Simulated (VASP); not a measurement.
# Ge (Fd-3m) in VASP: single point with PBEsol

Aim: the single point of Ge with PBEsol.

Program: VASP 6.6.1. These are calculated values, not measurements. Logs are shortened: lines on timing, memory, paths and dates and some standing lists are left out, and cuts for length are marked.

### Step 1. The cell of the first run

Symmetry: Fd-3m, No. 227, cubic system. Conventional cell: a = 5.676 Å, b = 5.676 Å, c = 5.676 Å, α = 90.00°, β = 90.00°, γ = 90.00°. Within 3.2 Å of Ge (site symmetry -43m) lie 4 Ge at 2.46 Å.

### Step 2. Single point, PBEsol

Input file INCAR:

```
SYSTEM = Ge
ALGO = Normal ; EDIFF = 1E-6
ENCUT = 500 ; GGA = PS
GGA_COMPAT = .FALSE. ; ISIF = 2
ISMEAR = 0 ; LASPH = .TRUE.
LCHARG = .FALSE. ; LREAL = .FALSE.
LWAVE = .FALSE. ; NBANDS = 21
NELM = 120 ; PREC = Accurate
SIGMA = 0.1
```

Input file KPOINTS:

```
k-points
0
G
  12 12 12
  0 0 0
```

Input file POSCAR:

```
Ge
1.0
    0.0000000000      2.8378824618      2.8378824618
    2.8378824618      0.0000000000      2.8378824618
    2.8378824618      2.8378824618      0.0000000000
Ge
2
Direct
    0.0000000000      0.0000000000      0.0000000000
    0.2500000000      0.2500000000      0.2500000000
```

Potentials or basis: VASP PAW PBE potentials, release 64 (Ge_d).

Command:

```
$ cat potpaw_PBE.64/Ge_d/POTCAR > POTCAR
$ mpirun -np 1 vasp_std > vasp.out
```

OUTCAR:

```text
SYSTEM = Ge
   EDIFF = 1E-6
   ENCUT = 500
   GGA = PS
   ISIF = 2
   ISMEAR = 0
   LASPH = .TRUE.
   LREAL = .FALSE.
   NELM = 120
   PREC = Accurate

 ion  position               nearest neighbor table
   1  0.000  0.000  0.000-   2 2.46   2 2.46   2 2.46   2 2.46
   2  0.250  0.250  0.250-   1 2.46   1 2.46   1 2.46   1 2.46

  LATTYP: Found a face centered cubic cell.
 ALAT       =     5.6757649236

  Lattice vectors:

 A1 = (   0.0000000000,   2.8378824618,   2.8378824618)
 A2 = (   2.8378824618,   0.0000000000,   2.8378824618)
 A3 = (   2.8378824618,   2.8378824618,   0.0000000000)

Analysis of symmetry for initial positions (statically):
=====================================================================
 Subroutine PRICEL returns:
 Original cell was already a primitive cell.

 Routine SETGRP: Setting up the symmetry group for a
 face centered cubic supercell.

 Subroutine GETGRP returns: Found 48 space group operations
 (whereof 24 operations were pure point group operations)
 out of a pool of 48 trial point group operations.

The static configuration has the point symmetry T_d .
 The point group associated with its full space group is O_h .

Analysis of symmetry for dynamics (positions and initial velocities):
=====================================================================
 Subroutine PRICEL returns:
 Original cell was already a primitive cell.

 Routine SETGRP: Setting up the symmetry group for a
 face centered cubic supercell.

 Subroutine GETGRP returns: Found 48 space group operations
 (whereof 24 operations were pure point group operations)
 out of a pool of 48 trial point group operations.

The dynamic configuration has the point symmetry T_d .
 The point group associated with its full space group is O_h .

 Subroutine INISYM returns: Found 48 space group operations
 (whereof 24 operations are pure point group operations),
 and found     1 'primitive' translations

----------------------------------------------------------------------------------------

                                     Primitive cell

  volume of cell :      45.7102

  direct lattice vectors                    reciprocal lattice vectors
     0.000000000  2.837882462  2.837882462    -0.176187706  0.176187706  0.176187706
     2.837882462  0.000000000  2.837882462     0.176187706 -0.176187706  0.176187706
     2.837882462  2.837882462  0.000000000     0.176187706  0.176187706 -0.176187706

  length of vectors
     4.013371866  4.013371866  4.013371866     0.305166058  0.305166058  0.305166058
[... 74 lines left out ...]
   ICHARG =      2    charge: 1-file 2-atom 10-const
   ISPIN  =      1    spin polarized calculation?
   LNONCOLLINEAR =      F non collinear calculations
   LSORBIT =      F    spin-orbit coupling
   LASPH  =      T    aspherical Exc in radial PAW
   ENCUT  =  500.0 eV  36.75 Ry    6.06 a.u.   7.32  7.32  7.32*2*pi/ulx,y,z
   NELM   =    120;   NELMIN=  2; NELMDL= -5     # of ELM steps
   EDIFF  = 0.1E-05   stopping-criterion for ELM
   LREAL  =      F    real-space projection
   EDIFFG = 0.1E-04   stopping-criterion for IOM
   NSW    =      0    number of steps for IOM
   IBRION =     -1    ionic relax: 0-MD 1-quasi-New 2-CG
   NFREE  =      0    steps in history (QN), initial steepest desc. (CG)
   ISIF   =      2    stress and relaxation
   ISYM   =      2    0-nonsym 1-usesym 2-fastsym
   POTIM  = 0.5000    time-step for ionic-motion
   TEBEG  =    0.0;   TEEND  =   0.0 temperature during run
   PSTRESS=    0.0 pullay stress
   NELECT =      28.0000    total number of electrons
   NUPDOWN=      -1.0000    fix difference up-down
   EMIN   =  10.00;   EMAX   =-10.00  energy-range for DOS
   EFERMI =   0.00;   METHOD = LEGACY
   ISMEAR =     0;   SIGMA  =   0.10  broadening in eV -4-tet -1-fermi 0-gaus
   EFERMI_NEDOS =   21; number of points for ismear=-14 and -15
   IALGO  =     38    algorithm
   IMIX   =      4    mixing-type and parameters
     AMIX     =   0.40;   BMIX     =  1.00
     AMIX_MAG =   1.60;   BMIX_MAG =  1.00
  volume/ion in A,a.u.               =      22.86       154.23
  Fermi-wavevector in a.u.,A,eV,Ry     =   1.390347  2.627374 26.300931  1.933064
  Thomas-Fermi vector in A             =   2.514290
   LORBIT       =      0    0 simple, 1 ext, 2 COOP (PROOUT), +10 PAW based schemes
   GGA     = PS    functional components
   LHFCALC =     F    Hartree Fock is set to
   AEXX    =    0.0000 exact exchange contribution
   IVDW    =     0    specifies the selected vdW correction
   LEPSILON=     F    determine dielectric tensor
   LRPA    =     F    only Hartree local field effects (RPA)
 non-spin polarized calculation
 Gauss-broadening in eV      SIGMA  =   0.10
  energy-cutoff  :      500.00
  volume of cell :       45.71
 maximum number of plane-waves:      1211
 NGX is ok and might be reduce to    30

 number of electron      28.0000014 magnetization

 Free energy of the ion-electron system (eV)
  ---------------------------------------------------
  ext. energy  EPLUGINS =         0.00000000
  ---------------------------------------------------
  free energy    TOTEN  =        -9.87352223 eV

  energy without entropy =       -9.87327048  energy(sigma->0) =       -9.87339636

 E-fermi :   4.7779     XC(G=0): -10.0839

 val. band max:        4.7691118647   @ k =   0.0000   0.0000   0.0000
 cond. band min:       4.8629443704   @ k =   0.5000   0.0000   0.0000
 fundamental gap:      0.0938325057
 Fermi energy:         4.7778645084

 k-point     1 :       0.0000    0.0000    0.0000
  band No.  band energies     occupation
      1     -19.9800      2.00000
      2     -19.9800      2.00000
      3     -19.9800      2.00000
      4     -19.9440      2.00000
      5     -19.9440      2.00000
      6     -19.7371      2.00000
[... 565 lines left out ...]
     20      14.3692      0.00000
     21      14.9440      0.00000

 [... further k-points ...]
[... 5 lines left out ...]
  --------------------------------------------------------------------------------------
  -------------------------------------------------------------------------------------
  Total       -0.1380272     -0.1380272     -0.1380272      0.0000000      0.0000000      0.0000000
  in kB       -4.8379592     -4.8379592     -4.8379592      0.0000000      0.0000000      0.0000000
  external PRESSURE =      -4.8379592 kB  Pullay stress =       0.0000000 kB

 VOLUME and BASIS-vectors are now :
 -----------------------------------------------------------------------------
  energy-cutoff  :      500.00
  volume of cell :       45.71
      direct lattice vectors                 reciprocal lattice vectors
     0.000000000  2.837882462  2.837882462    -0.176187706  0.176187706  0.176187706
     2.837882462  0.000000000  2.837882462     0.176187706 -0.176187706  0.176187706
     2.837882462  2.837882462  0.000000000     0.176187706  0.176187706 -0.176187706

 POSITION                                       TOTAL-FORCE (eV/Angst)
 -----------------------------------------------------------------------------------
      0.00000      0.00000      0.00000        -0.000000     -0.000000      0.000000
      1.41894      1.41894      1.41894         0.000000      0.000000     -0.000000
 -----------------------------------------------------------------------------------
    total drift:                                0.000000      0.000000      0.000000

  FREE ENERGIE OF THE ION-ELECTRON SYSTEM (eV)
  ---------------------------------------------------
  free  energy   TOTEN  =        -9.8735222311 eV

  energy  without entropy=       -9.8732704838  energy(sigma->0) =       -9.87339636
```

stdout:

```text
POSCAR found type information on POSCAR Ge
 POSCAR found :  1 types and       2 ions
 scaLAPACK will be used
 -----------------------------------------------------------------------------
|                                                                             |
|                                                                             |
|     You enforced a specific xc type in the INCAR file but a different       |
|     I HOPE YOU KNOW WHAT YOU ARE DOING!                                     |
|                                                                             |
 -----------------------------------------------------------------------------

 LDA part: xc-table for (Slater+PW92), standard interpolation
 POSCAR, INCAR and KPOINTS ok, starting setup
 FFT: planning ... GRIDC
 FFT: planning ... GRID_SOFT
 FFT: planning ... GRID
 WAVECAR not read
 entering main loop
```

Run time: 54 s. Hardware: 1 thread of Intel Xeon 8481C, shared host; peak memory 0.2 GiB.

Results:

* Free energy: -9.8735 eV
* Pressure: -0.5 GPa
* Band gap on the k mesh: zero (filled and empty bands touch)

Caveat: semilocal functionals underestimate gaps, and a narrow one can read as zero; the PAW data sets were made with another functional, which shifts forces and pressure a little.

The gap in the log of VASP goes by the Fermi energy; the results here count the filled bands.